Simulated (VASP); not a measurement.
**InAs: single point with PBEsol**

InAs:

```xyz
2
Lattice="0.0000 3.0133 3.0773 3.0133 0.0000 3.0773 3.0133 3.0133 0.0000" Properties=species:S:1:pos:R:3 pbc="T T T"
In    0.0000    0.0000    0.0000
As    1.5066    1.5066    1.5387
```

This cell differs from its parent crystal: strained cell.

- Program: VASP 6.6.1
- Task: single point
- Functional: PBEsol
- Potentials or basis: VASP PAW PBE potentials, release 64 (In_d, As)
- Cutoff: 500 eV
- k mesh: 10 × 10 × 10
- Occupations: gaussian, width 0.1 eV
- Spin: no spin polarisation

```yaml
Pressure: 0.6 GPa
Band_gap_on_the_k_mesh: zero (filled and empty bands touch)
```

Stress tensor (GPa, compression positive):
```
0.84 0.00 0.00
0.00 0.84 0.00
0.00 0.00 0.10
```

Levels at points of the mesh, in eV from the Fermi level:
```
           k point  band 7  band 8  band 9  band 10  band 11  band 12
(0.00, 0.00, 0.00)   -0.40   -0.13   -0.02    -0.02     3.78     3.78
(0.50, 0.00, 0.00)   -5.82   -1.11   -0.97     0.79     4.50     4.63
(0.50, 0.50, 0.00)   -5.97   -2.29   -2.29     1.47     2.04     8.83
(0.50, 0.00, 0.50)   -5.85   -2.41   -2.40     1.37     1.86     8.98
```

Wall time 60 s on 1 thread of Intel Xeon 8481C, on a shared host, peak memory 0.24 GiB.

Caveat: the cell differs from its parent crystal (strained cell); semilocal functionals underestimate gaps, and a narrow one can read as zero; the PAW data sets were made with another functional, which shifts forces and pressure a little; spin-orbit coupling is left out, which moves the levels of the heavy elements.
